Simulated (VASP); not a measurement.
# GaAs in VASP: further runs

GaAs is run at these levels: PBE; tasks: single point.

Everything below comes from runs of VASP 6.6.1. Logs are shortened: lines on timing, memory, paths and dates and some standing lists are left out, and cuts for length are marked.

## (1) The cell of the first run

The cell holds a slab with vacuum, 2 atoms: a = 4.052 Å, b = 4.052 Å, c = 28.000 Å, α = 90.00°, β = 90.00°, γ = 120.00°.

## (2) Single point, PBE

INCAR

```
PREC = Accurate
ENCUT = 400
EDIFF = 1E-6
ISMEAR = 0
SIGMA = 0.02
LREAL = F
LASPH = T
NELM = 120
ALGO = Normal
ISIF = 2
LWAVE = F
LCHARG = F
LDIPOL = T
IDIPOL = 3
DIPOL = 0.5 0.5 0.500
GGA = PE
NBANDS = 16
GGA_COMPAT = F
NELMDL = -8
```

KPOINTS

```
Automatic mesh
0
Gamma
  9 9 1
```

POSCAR

```
GaAs
1.0
    4.0520000000      0.0000000000      0.0000000000
   -2.0260000000      3.5091349361      0.0000000000
    0.0000000000      0.0000000000     28.0000000000
Ga As
1 1
Direct
    0.3333333333      0.6666666667      0.5127500000
    0.6666666667      0.3333333333      0.4872500000
```

Potentials or basis: VASP PAW PBE potentials, release 64 (Ga_d, As).

Started as:

```
$ cat potpaw_PBE.64/Ga_d/POTCAR potpaw_PBE.64/As/POTCAR > POTCAR
$ mpirun -np 1 vasp_std > vasp.out
```

OUTCAR:

```text
PREC = Accurate
   ENCUT = 400
   EDIFF = 1E-6
   ISMEAR = 0
   LREAL = F
   LASPH = T
   NELM = 120
   ISIF = 2
   GGA = PE
   NELMDL = -8

 ion  position               nearest neighbor table
   1  0.333  0.667  0.513-   2 2.45   2 2.45   2 2.45
   2  0.667  0.333  0.487-   1 2.45   1 2.45   1 2.45

  LATTYP: Found a hexagonal cell.
 ALAT       =     4.0520000000
 C/A-ratio  =     6.9101678184

  Lattice vectors:

 A1 = (   4.0520000000,   0.0000000000,   0.0000000000)
 A2 = (  -2.0260000000,   3.5091349361,   0.0000000000)
 A3 = (   0.0000000000,   0.0000000000,  28.0000000000)

Analysis of symmetry for initial positions (statically):
=====================================================================
 Subroutine PRICEL returns:
 Original cell was already a primitive cell.

 Routine SETGRP: Setting up the symmetry group for a
 hexagonal supercell.

 Subroutine GETGRP returns: Found  6 space group operations
 (whereof  6 operations were pure point group operations)
 out of a pool of 24 trial point group operations.

The static configuration has the point symmetry C_3v.

Analysis of symmetry for dynamics (positions and initial velocities):
=====================================================================
 Subroutine PRICEL returns:
 Original cell was already a primitive cell.

 Routine SETGRP: Setting up the symmetry group for a
 hexagonal supercell.

 Subroutine GETGRP returns: Found  6 space group operations
 (whereof  6 operations were pure point group operations)
 out of a pool of 24 trial point group operations.

The dynamic configuration has the point symmetry C_3v.

 Subroutine INISYM returns: Found  6 space group operations
 (whereof  6 operations are pure point group operations),
 and found     1 'primitive' translations

----------------------------------------------------------------------------------------

                                     Primitive cell

  volume of cell :     398.1324

  direct lattice vectors                    reciprocal lattice vectors
     4.052000000  0.000000000  0.000000000     0.246791708  0.142485259  0.000000000
    -2.026000000  3.509134936  0.000000000     0.000000000  0.284970518  0.000000000
     0.000000000  0.000000000 28.000000000     0.000000000  0.000000000  0.035714286

  length of vectors
     4.052000000  4.052000000 28.000000000     0.284970518  0.284970518  0.035714286

  position of ions in fractional coordinates (direct lattice)
     0.333333333  0.666666667  0.512750000
     0.666666667  0.333333333  0.487250000

[... 71 lines left out ...]
   POTIM  = 0.5000    time-step for ionic-motion
   TEBEG  =    0.0;   TEEND  =   0.0 temperature during run
   PSTRESS=    0.0 pullay stress
   NELECT =      18.0000    total number of electrons
   NUPDOWN=      -1.0000    fix difference up-down
   EMIN   =  10.00;   EMAX   =-10.00  energy-range for DOS
   EFERMI =   0.00;   METHOD = LEGACY
   ISMEAR =     0;   SIGMA  =   0.02  broadening in eV -4-tet -1-fermi 0-gaus
   EFERMI_NEDOS =   21; number of points for ismear=-14 and -15
   IALGO  =     38    algorithm
   IMIX   =      4    mixing-type and parameters
     AMIX     =   0.40;   BMIX     =  1.00
     AMIX_MAG =   1.60;   BMIX_MAG =  1.00
  volume/ion in A,a.u.               =     199.07      1343.37
  Fermi-wavevector in a.u.,A,eV,Ry     =   0.583208  1.102103  4.627764  0.340131
  Thomas-Fermi vector in A             =   1.628416
   LORBIT       =      0    0 simple, 1 ext, 2 COOP (PROOUT), +10 PAW based schemes
   GGA     = PE    functional components
   LHFCALC =     F    Hartree Fock is set to
   AEXX    =    0.0000 exact exchange contribution
   IVDW    =     0    specifies the selected vdW correction
   LEPSILON=     F    determine dielectric tensor
   LRPA    =     F    only Hartree local field effects (RPA)
 non-spin polarized calculation
 Gauss-broadening in eV      SIGMA  =   0.02
  energy-cutoff  :      400.00
  volume of cell :      398.13
 maximum number of plane-waves:      7315
 NGX is ok and might be reduce to    28
   NGX = 13   NGY = 13   NGZ = 91

 dipolmoment           0.000000      0.000000      0.000004 electrons x Angstroem

 number of electron      18.0000009 magnetization

 dipolmoment           0.000000      0.000000     -0.070808 electrons x Angstroem

 Free energy of the ion-electron system (eV)
  ---------------------------------------------------
  ext. energy  EPLUGINS =         0.00000000
  ---------------------------------------------------
  free energy    TOTEN  =        -7.43788962 eV

  energy without entropy =       -7.43788962  energy(sigma->0) =       -7.43788962

 E-fermi :  -3.8943     XC(G=0):  -1.5970

 val. band max:       -4.0466248047   @ k =   0.0000   0.0000   0.0000
 cond. band min:      -2.7985588417   @ k =   0.0000   0.0000   0.0000
 fundamental gap:      1.2480659630
 Fermi energy:        -3.8943458667

 k-point     1 :       0.0000    0.0000    0.0000
  band No.  band energies     occupation
      1     -18.4825      2.00000
      2     -18.4008      2.00000
      3     -18.4008      2.00000
      4     -18.3227      2.00000
      5     -18.3227      2.00000
      6     -15.0472      2.00000
[... 205 lines left out ...]
      3     -18.4055      2.00000
      4     -18.3360      2.00000
      5     -18.2971      2.00000
      6     -13.4277      2.00000
[... 8 lines left out ...]
     15       3.6763      0.00000
     16       3.9335      0.00000

------------------------ aborting loop because EDIFF is reached ----------------------------------------

 vacuum level on the upper side and lower side of the slab       (xc-potential included)        -0.447         0.435

  FORCE on cell =-STRESS in cart. coord.  units (eV):
  Direction    XX          YY          ZZ          XY          YZ          ZX
  --------------------------------------------------------------------------------------
  -------------------------------------------------------------------------------------
  Total       -0.4918887     -0.4918887     -0.3627453     -0.0000000      0.0000000     -0.0000000
  in kB       -1.9794745     -1.9794745     -1.4597714     -0.0000000      0.0000000     -0.0000000
  external PRESSURE =      -1.8062402 kB  Pullay stress =       0.0000000 kB

 VOLUME and BASIS-vectors are now :
 -----------------------------------------------------------------------------
  energy-cutoff  :      400.00
  volume of cell :      398.13
      direct lattice vectors                 reciprocal lattice vectors
     4.052000000  0.000000000  0.000000000     0.246791708  0.142485259  0.000000000
    -2.026000000  3.509134936  0.000000000     0.000000000  0.284970518  0.000000000
     0.000000000  0.000000000 28.000000000     0.000000000  0.000000000  0.035714286

 POSITION                                       TOTAL-FORCE (eV/Angst)
 -----------------------------------------------------------------------------------
     -0.00000      2.33942     14.35700        -0.000000      0.000000     -0.426864
      2.02600      1.16971     13.64300         0.000000      0.000000      0.426864
 -----------------------------------------------------------------------------------
    total drift:                                0.000004     -0.000001      0.001324

  FREE ENERGIE OF THE ION-ELECTRON SYSTEM (eV)
  ---------------------------------------------------
  free  energy   TOTEN  =        -7.4378896201 eV

  energy  without entropy=       -7.4378896201  energy(sigma->0) =       -7.43788962

 vacuum level on the upper side and lower side of the slab         0.495         1.399
```

stdout:

```text
POSCAR found type information on POSCAR GaAs
 POSCAR found :  2 types and       2 ions
 scaLAPACK will be used
 LDA part: xc-table for (Slater+PW92), standard interpolation
 POSCAR, INCAR and KPOINTS ok, starting setup
 FFT: planning ... GRIDC
 FFT: planning ... GRID_SOFT
 FFT: planning ... GRID
 WAVECAR not read
 entering main loop
```

Wall time 93 s (1 thread of Intel Xeon 8481C, shared host); peak memory 0.39 GiB.

Results:

| Property | Result |
| --- | --- |
| Free energy | -7.4379 eV |
| Largest force | 0.427 eV/Å |
| Band gap on the k mesh | 1.25 eV |

Forces on the atoms (eV/Å):
```
Ga   0.000  0.000 -0.427
As   0.000  0.000  0.427
```

Levels at points of the mesh, in eV from the valence-band top:
| k point | band 5 | band 6 | band 7 | band 8 | band 9 | band 10 | band 11 | band 12 | band 13 | band 14 |
| --- | --- | --- | --- | --- | --- | --- | --- | --- | --- | --- |
| (0.00, 0.00, 0.00) | -14.28 | -11.00 | -2.78 | 0.00 | 0.00 | 1.25 | 3.01 | 4.61 | 4.97 | 5.01 |

## (3) Single point, PBE

This run uses another cell than the first one.

INCAR

```
SYSTEM = GaAs
PREC = Accurate ; ENCUT = 400
EDIFF = 1E-6 ; ISMEAR = 0
SIGMA = 0.02 ; LREAL = .FALSE.
LASPH = .TRUE. ; NELM = 120
ALGO = Normal ; ISIF = 2
LWAVE = .FALSE. ; LCHARG = .TRUE.
LDIPOL = .TRUE. ; IDIPOL = 3
DIPOL = 0.5 0.5 0.500 ; GGA = PE
LELF = .TRUE. ; LVHAR = .TRUE.
LVACPOTAV = .TRUE. ; NBANDS = 16
GGA_COMPAT = .FALSE. ; NELMDL = -8
```

KPOINTS

```
Automatic mesh
0
G
  9 9 1
  0 0 0
```

POSCAR

```
GaAs
1.0
    4.1830000000      0.0000000000      0.0000000000
   -2.0915000000      3.6225842640      0.0000000000
    0.0000000000      0.0000000000     28.0000000000
Ga As
1 1
Direct
    0.3333333333      0.6666666667      0.5178571429
    0.6666666667      0.3333333333      0.4821428571
```

Potentials or basis: VASP PAW PBE potentials, release 64 (Ga_d, As).

Started as:

```
$ cat potpaw_PBE.64/Ga_d/POTCAR potpaw_PBE.64/As/POTCAR > POTCAR
$ mpirun -np 1 vasp_std > vasp.out
```

It took 80 s on 1 thread of Intel Xeon 8481C, shared host; peak memory 0.4 GiB.

It converged, with:

```yaml
Free_energy: -7.0366 eV
Largest_force: 1.708 eV/Å
Band_gap_on_the_k_mesh: 0.62 eV (least direct gap 0.90 eV)
```

Forces on the atoms (eV/Å):
```
Ga   0.000  0.000 -1.708
As   0.000  0.000  1.708
```

Levels at points of the mesh, in eV from the valence-band top:
```csv
k point,band 7,band 8,band 9,band 10,band 11,band 12
"(0.00, 0.00, 0.00)",-3.64,0.00,0.00,0.90,2.12,3.95
```

Caveat: semilocal functionals underestimate gaps, and a narrow one can read as zero.

## (4) Single point, PBE

This run uses another cell than the first one.

INCAR

```
PREC = Accurate
ENCUT = 400
EDIFF = 1E-6
ISMEAR = 0
SIGMA = 0.02
LREAL = False
LASPH = True
NELM = 120
ALGO = Normal
ISIF = 2
LWAVE = False
LCHARG = True
LDIPOL = True
IDIPOL = 3
DIPOL = 0.5 0.5 0.500
GGA = PE
LELF = True
LVHAR = True
LVACPOTAV = True
NBANDS = 16
GGA_COMPAT = False
NELMDL = -8
```

KPOINTS

```
regular mesh
0
Gamma
  9 9 1
```

POSCAR

```
GaAs
1.0
    3.9220000000      0.0000000000      0.0000000000
   -1.9610000000      3.3965516336      0.0000000000
    0.0000000000      0.0000000000     28.0000000000
Ga As
1 1
Direct
    0.3333333333      0.6666666667      0.5076607143
    0.6666666667      0.3333333333      0.4923392857
```

Started as:

```
$ cat potpaw_PBE.64/Ga_d/POTCAR potpaw_PBE.64/As/POTCAR > POTCAR
$ mpirun -np 1 vasp_std > vasp.out
```

It took 80 s on 1 thread of Intel Xeon (Emerald Rapids), shared host; peak memory 0.39 GiB.

It converged, with:

* Free energy: -7.3393 eV
* Largest force: 0.482 eV/Å
* Band gap on the k mesh: 1.42 eV (least direct gap 1.71 eV)

Forces in eV/Å, atoms in the order of the input:
```
Ga   0.000  0.000  0.482
As   0.000  0.000 -0.482
```

Levels at points of the mesh, in eV from the valence-band top:
```tsv
k point	band 6	band 7	band 8	band 9	band 10	band 11	band 12	band 13
(0.00, 0.00, 0.00)	-11.64	-2.50	-0.29	-0.29	1.42	3.64	4.90	5.08
```

## (5) The runs side by side

| cell | gap on the mesh (eV) | largest force (eV/Å) |
| --- | --- | --- |
| a = 4.052, b = 4.052, c = 28.000 Å, angles 90.0, 90.0, 120.0°, 2 atoms, atomic positions A | 1.25 | 0.43 |
| a = 4.183, b = 4.183, c = 28.000 Å, angles 90.0, 90.0, 120.0°, 2 atoms, atomic positions B | 0.62 | 1.71 |
| a = 3.922, b = 3.922, c = 28.000 Å, angles 90.0, 90.0, 120.0°, 2 atoms, atomic positions C | 1.42 | 0.48 |

Alike in all rows: task single point; level PBE; potentials or basis VASP PAW PBE potentials, release 64 (Ga_d, As); no spin polarisation; k mesh 9 × 9 × 1; cutoff (eV) 400; smearing gaussian 0.02 eV.

Caveats: semilocal functionals underestimate gaps, and a narrow one can read as zero (at least some runs).

Total energies depend on the potentials used, so only differences within one code and one set of settings carry meaning.
